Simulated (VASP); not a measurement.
# Ni (Fmmm) in VASP: single point with PBE

Aim: the single point of Ni with PBE.

Program: VASP 6.6.1. These are calculated values, not measurements. Logs are shortened: lines on timing, memory, paths and dates and some standing lists are left out, and cuts for length are marked.

## (1) The cell of the first run

The structure is orthorhombic, space group Fmmm (No. 69). Conventional cell: a = 2.991 Å, b = 3.589 Å, c = 3.976 Å, α = 90.00°, β = 90.00°, γ = 90.00°. Ni (site symmetry mmm) has 14 Ni at 2.34 to 2.99 Å within 3.1 Å.

## (2) Single point, PBE, collinear spin, ferromagnetic start

INCAR

```
SYSTEM = Ni
PREC = Accurate
ENCUT = 520
EDIFF = 1E-6
ISMEAR = 0
SIGMA = 0.15
LREAL = .False.
LASPH = .True.
NELM = 150
ALGO = Normal
ISIF = 2
LWAVE = .False.
LCHARG = .False.
ISPIN = 2
MAGMOM = 0.75
LORBIT = 11
LMAXMIX = 4
GGA = PE
NBANDS = 15
```

KPOINTS

```
Automatic mesh
0
Gamma
  22 22 22
  0 0 0
```

POSCAR

```
Ni
1.0
    0.0000000000      1.9878237597      1.4952656599
    1.7943187919      0.0000000000      1.4952656599
    1.7943187919      1.9878237597      0.0000000000
Ni
1
Direct
    0.0000000000      0.0000000000      0.0000000000
```

Potentials or basis: VASP PAW PBE potentials, release 64 (Ni).

The run is started by

```sh
cat potpaw_PBE.64/Ni/POTCAR > POTCAR
mpirun -np 1 vasp_std > vasp.out
```

OUTCAR:

```text
SYSTEM = Ni
   PREC = Accurate
   ENCUT = 520
   EDIFF = 1E-6
   ISMEAR = 0
   LREAL = .False.
   LASPH = .True.
   NELM = 150
   ISIF = 2
   ISPIN = 2
   LORBIT = 11
   GGA = PE

 ion  position               nearest neighbor table
   1  0.000  0.000  0.000-

  LATTYP: Found a face centered orthorhombic cell.
 ALAT       =     2.9905313198
 B/A-ratio  =     1.2000000000
 C/A-ratio  =     1.3294117648

  Lattice vectors:

 A1 = (   1.7943187919,   1.9878237597,   0.0000000000)
 A2 = (   0.0000000000,   1.9878237597,   1.4952656599)
 A3 = (   1.7943187919,   0.0000000000,   1.4952656599)

Analysis of symmetry for initial positions (statically):
=====================================================================
 Subroutine PRICEL returns:
 Original cell was already a primitive cell.

 Routine SETGRP: Setting up the symmetry group for a
 face centered orthorhombic supercell.

 Subroutine GETGRP returns: Found  8 space group operations
 (whereof  8 operations were pure point group operations)
 out of a pool of  8 trial point group operations.

The static configuration has the point symmetry D_2h.

Analysis of symmetry for dynamics (positions and initial velocities):
=====================================================================
 Subroutine PRICEL returns:
 Original cell was already a primitive cell.

 Routine SETGRP: Setting up the symmetry group for a
 face centered orthorhombic supercell.

 Subroutine GETGRP returns: Found  8 space group operations
 (whereof  8 operations were pure point group operations)
 out of a pool of  8 trial point group operations.

The dynamic configuration has the point symmetry D_2h.

Analysis of structural, dynamic, and magnetic symmetry:
=====================================================================
 Subroutine PRICEL returns:
 Original cell was already a primitive cell.

 Routine SETGRP: Setting up the symmetry group for a
 face centered orthorhombic supercell.

 Subroutine GETGRP returns: Found  8 space group operations
 (whereof  8 operations were pure point group operations)
 out of a pool of  8 trial point group operations.

The overall configuration has the point symmetry D_2h.

 Subroutine INISYM returns: Found  8 space group operations
 (whereof  8 operations are pure point group operations),
 and found     1 'primitive' translations

----------------------------------------------------------------------------------------

                                     Primitive cell

  volume of cell :      10.6666

  direct lattice vectors                    reciprocal lattice vectors
     0.000000000  1.987823760  1.495265660    -0.278657283  0.251531353  0.334388740
     1.794318792  0.000000000  1.495265660     0.278657283 -0.251531353  0.334388740
     1.794318792  1.987823760  0.000000000     0.278657283  0.251531353 -0.334388740

  length of vectors
     2.487420892  2.335679627  2.677876626     0.502726300  0.502726300  0.502726300

  position of ions in fractional coordinates (direct lattice)
     0.000000000  0.000000000  0.000000000

  ion indices of the primitive-cell ions
   primitive index   ion index
                 1           1

----------------------------------------------------------------------------------------

 KPOINTS: Automatic mesh

Automatic generation of k-mesh.
 Grid dimensions read from file:
 generate k-points for:   22   22   22

 Generating k-lattice:

  Cartesian coordinates                     Fractional coordinates (reciprocal lattice)
    -0.012666240  0.011433243  0.015199488     0.045454545  0.000000000 -0.000000000
     0.012666240 -0.011433243  0.015199488     0.000000000  0.045454545  0.000000000
     0.012666240  0.011433243 -0.015199488    -0.000000000 -0.000000000  0.045454545

  Length of vectors
     0.022851195  0.022851195  0.022851195

  Shift w.r.t. Gamma in fractional coordinates (k-lattice)
     0.000000000  0.000000000  0.000000000

 Subroutine IBZKPT returns following result:
 ===========================================

 Found   1530 irreducible k-points:

 Following reciprocal coordinates:
            Coordinates               Weight
  0.000000  0.000000  0.000000      1.000000
  0.045455  0.000000 -0.000000      8.000000
  0.090909  0.000000 -0.000000      8.000000
  0.136364 -0.000000 -0.000000      8.000000
  0.181818 -0.000000 -0.000000      8.000000
  0.227273 -0.000000 -0.000000      8.000000
[... 16 lines left out ...]
  0.500000  0.045455  0.000000      8.000000
 -0.454545  0.045455  0.000000      8.000000
 [... further k-points ...]
   k-points           NKPTS =   1530   k-points in BZ     NKDIM =   1530   number of bands    NBANDS=     15
   number of dos      NEDOS =    301   number of ions     NIONS =      1
   total plane-waves  NPLWV =   6480
   dimension x,y,z NGX =    18 NGY =   18 NGZ =   20
   dimension x,y,z NGXF=    36 NGYF=   36 NGZF=   40
   ions per type =               1
   NGX,Y,Z   is equivalent  to a cutoff of  12.03, 12.81, 12.42 a.u.
   NGXF,Y,Z  is equivalent  to a cutoff of  24.06, 25.62, 24.83 a.u.
 SYSTEM =  Ni
   PREC   = accura    normal or accurate (medium, high low for compatibility)
   ISTART =      0    job   : 0-new  1-cont  2-samecut
   ICHARG =      2    charge: 1-file 2-atom 10-const
   ISPIN  =      2    spin polarized calculation?
   LNONCOLLINEAR =      F non collinear calculations
   LSORBIT =      F    spin-orbit coupling
   LASPH  =      T    aspherical Exc in radial PAW
   ENCUT  =  520.0 eV  38.22 Ry    6.18 a.u.   4.62  4.34  4.98*2*pi/ulx,y,z
   NELM   =    150;   NELMIN=  2; NELMDL= -5     # of ELM steps
   EDIFF  = 0.1E-05   stopping-criterion for ELM
   LREAL  =      F    real-space projection
   EDIFFG = 0.1E-04   stopping-criterion for IOM
   NSW    =      0    number of steps for IOM
   IBRION =     -1    ionic relax: 0-MD 1-quasi-New 2-CG
   NFREE  =      0    steps in history (QN), initial steepest desc. (CG)
   ISIF   =      2    stress and relaxation
   ISYM   =      2    0-nonsym 1-usesym 2-fastsym
   POTIM  = 0.5000    time-step for ionic-motion
   TEBEG  =    0.0;   TEEND  =   0.0 temperature during run
   PSTRESS=    0.0 pullay stress
   NELECT =      10.0000    total number of electrons
   NUPDOWN=      -1.0000    fix difference up-down
   EMIN   =  10.00;   EMAX   =-10.00  energy-range for DOS
   EFERMI =   0.00;   METHOD = LEGACY
   ISMEAR =     0;   SIGMA  =   0.15  broadening in eV -4-tet -1-fermi 0-gaus
   EFERMI_NEDOS =   21; number of points for ismear=-14 and -15
   IALGO  =     38    algorithm
   IMIX   =      4    mixing-type and parameters
     AMIX     =   0.40;   BMIX     =  1.00
     AMIX_MAG =   1.60;   BMIX_MAG =  1.00
  volume/ion in A,a.u.               =      10.67        71.98
  Fermi-wavevector in a.u.,A,eV,Ry     =   1.602260  3.027832 34.929364  2.567236
  Thomas-Fermi vector in A             =   2.699108
   LORBIT       =     11    0 simple, 1 ext, 2 COOP (PROOUT), +10 PAW based schemes
   GGA     = PE    functional components
   LHFCALC =     F    Hartree Fock is set to
   AEXX    =    0.0000 exact exchange contribution
   IVDW    =     0    specifies the selected vdW correction
   LEPSILON=     F    determine dielectric tensor
   LRPA    =     F    only Hartree local field effects (RPA)
 spin polarized calculation
 Gauss-broadening in eV      SIGMA  =   0.15
  energy-cutoff  :      520.00
  volume of cell :       10.67
 maximum number of plane-waves:       306
   NGX =  9   NGY =  9   NGZ =  9

 number of electron      10.0000000 magnetization       0.7500000

 number of electron       9.9999991 magnetization       0.5421741

 Free energy of the ion-electron system (eV)
  ---------------------------------------------------
  ext. energy  EPLUGINS =         0.00000000
  ---------------------------------------------------
  free energy    TOTEN  =        -5.35473305 eV

  energy without entropy =       -5.33444507  energy(sigma->0) =       -5.34458906

 E-fermi :   9.5719     XC(G=0): -13.3646

 val. band max:        9.5709192853   @ k =   0.5000  -0.0000   0.0455
 cond. band min:       9.5720385818   @ k =  -0.4545  -0.0000   0.0455
 fundamental gap:      0.0011192965
 Fermi energy:         9.5718543310

 spin component 1

 k-point     1 :       0.0000    0.0000    0.0000
  band No.  band energies     occupation
      1       0.5144      1.00000
      2       6.6536      1.00000
      3       7.4621      1.00000
      4       7.4913      1.00000
      5       8.2506      1.00000
      6       8.9332      1.00000
      7      34.8563      0.00000
      8      35.6134      0.00000
      9      37.4980      0.00000
     10      40.3163      0.00000
     11      40.6317      0.00000
     12      40.7745      0.00000
     13      41.4991      0.00000
     14      41.7111      0.00000
     15      42.2932      0.00000
[... 397 lines left out ...]
 k-point    24 :      -0.4545    0.0455    0.0000
  band No.  band energies     occupation
      1       4.8372      1.00000
      2       6.5416      1.00000
      3       8.0376      1.00000
      4       8.5438      1.00000
      5       9.3531      0.98043
      6       9.7727      0.02916
      7      16.3021      0.00000
      8      28.3463      0.00000
      9      32.4349      0.00000
     10      34.6879      0.00000
     11      38.8183      0.00000
     12      41.0357      0.00000
     13      49.6119      0.00000
     14      51.7010      0.00000
     15      55.1022      0.00000

 [... further k-points ...]

 spin component 2

 k-point     1 :       0.0000    0.0000    0.0000
  band No.  band energies     occupation
      1       0.4978      1.00000
      2       7.2824      1.00000
      3       8.0570      1.00000
      4       8.1493      1.00000
      5       8.8185      1.00000
      6       9.4211      0.92238
      7      34.7438      0.00000
      8      35.5076      0.00000
      9      37.4615      0.00000
     10      40.4217      0.00000
     11      40.6119      0.00000
     12      40.7400      0.00000
     13      41.7206      0.00000
     14      41.8330      0.00000
     15      42.4556      0.00000
[... 397 lines left out ...]
 k-point    24 :      -0.4545    0.0455    0.0000
  band No.  band energies     occupation
      1       5.1884      1.00000
      2       7.1093      1.00000
      3       8.4280      1.00000
      4       9.0314      1.00000
      5       9.9860      0.00005
      6      10.0632      0.00000
      7      16.6266      0.00000
      8      28.3513      0.00000
      9      32.4681      0.00000
     10      34.7865      0.00000
     11      38.8716      0.00000
     12      41.0743      0.00000
     13      49.6188      0.00000
     14      51.7817      0.00000
     15      56.1319      0.00000

 [... further k-points ...]
[... 5 lines left out ...]
  --------------------------------------------------------------------------------------
  -------------------------------------------------------------------------------------
  Total        1.1188656     -0.6243997      0.9214494      0.0000000      0.0000000      0.0000000
  in kB      168.0593432    -93.7880365    138.4064129      0.0000000      0.0000000      0.0000000
  external PRESSURE =      70.8925732 kB  Pullay stress =       0.0000000 kB

 VOLUME and BASIS-vectors are now :
 -----------------------------------------------------------------------------
  energy-cutoff  :      520.00
  volume of cell :       10.67
      direct lattice vectors                 reciprocal lattice vectors
     0.000000000  1.987823760  1.495265660    -0.278657283  0.251531353  0.334388740
     1.794318792  0.000000000  1.495265660     0.278657283 -0.251531353  0.334388740
     1.794318792  1.987823760  0.000000000     0.278657283  0.251531353 -0.334388740

 POSITION                                       TOTAL-FORCE (eV/Angst)
 -----------------------------------------------------------------------------------
      0.00000      0.00000      0.00000        -0.000000      0.000000      0.000000
 -----------------------------------------------------------------------------------
    total drift:                                0.000000      0.000000     -0.000000

  FREE ENERGIE OF THE ION-ELECTRON SYSTEM (eV)
  ---------------------------------------------------
  free  energy   TOTEN  =        -5.3547330451 eV

  energy  without entropy=       -5.3344450715  energy(sigma->0) =       -5.34458906

 total charge

# of ion       s       p       d       tot
------------------------------------------
    1        0.504   0.509   8.345   9.358

 magnetization (x)

# of ion       s       p       d       tot
------------------------------------------
    1       -0.004  -0.018   0.572   0.550
```

Wall time 13 min (1 thread of Intel Xeon 8259CL, shared host); peak memory 0.45 GiB.

What came out:

| Property | Result |
| --- | --- |
| Free energy | -5.3547 eV |
| Pressure | 7.1 GPa |
| Net moment | 0.54 μB per cell |
| Site moments | Ni +0.55 μB |
| Valence electrons inside the program's atomic spheres | Ni 9.36 |

Levels at points of the mesh, in eV from the Fermi level:
Spin up:
| k point | band 1 | band 2 | band 3 | band 4 | band 5 | band 6 | band 7 | band 8 | band 9 | band 10 |
| --- | --- | --- | --- | --- | --- | --- | --- | --- | --- | --- |
| (0.00, 0.00, 0.00) | -9.06 | -2.92 | -2.11 | -2.08 | -1.32 | -0.64 | 25.28 | 26.04 | 27.93 | 30.74 |
| (0.50, 0.00, 0.00) | -4.76 | -3.08 | -1.39 | -0.71 | -0.16 | -0.02 | 6.28 | 18.87 | 23.27 | 24.44 |
| (0.50, 0.50, 0.00) | -4.46 | -4.24 | -0.59 | -0.39 | 0.05 | 7.06 | 11.47 | 11.66 | 13.99 | 17.16 |
| (0.50, 0.00, 0.50) | -4.81 | -3.89 | -0.51 | -0.48 | -0.21 | -0.03 | 6.30 | 18.67 | 19.33 | 23.44 |
| (0.00, 0.50, 0.50) | -4.68 | -3.63 | -0.88 | -0.76 | 0.16 | 1.96 | 8.79 | 16.60 | 17.00 | 21.46 |
Spin down:
```tsv
k point	band 2	band 3	band 4	band 5	band 6	band 7	band 8	band 9
(0.00, 0.00, 0.00)	-2.29	-1.51	-1.42	-0.75	-0.15	25.17	25.94	27.89
(0.50, 0.00, 0.00)	-2.52	-0.87	-0.13	-0.05	0.54	6.64	18.86	23.31
(0.50, 0.50, 0.00)	-3.83	0.17	0.25	0.79	7.07	11.51	11.68	14.11
(0.50, 0.00, 0.50)	-3.32	-0.07	0.05	0.10	0.56	6.60	18.64	19.39
(0.00, 0.50, 0.50)	-3.05	-0.28	-0.25	0.91	1.93	9.05	16.56	17.08
```

Caveat: the cell differs from its parent crystal (strain +e along x and -e along y -0.0550, strain +e along z and -e/2 along x and y -0.1500); the stress differs along the axes, from -9 to 17 GPa.
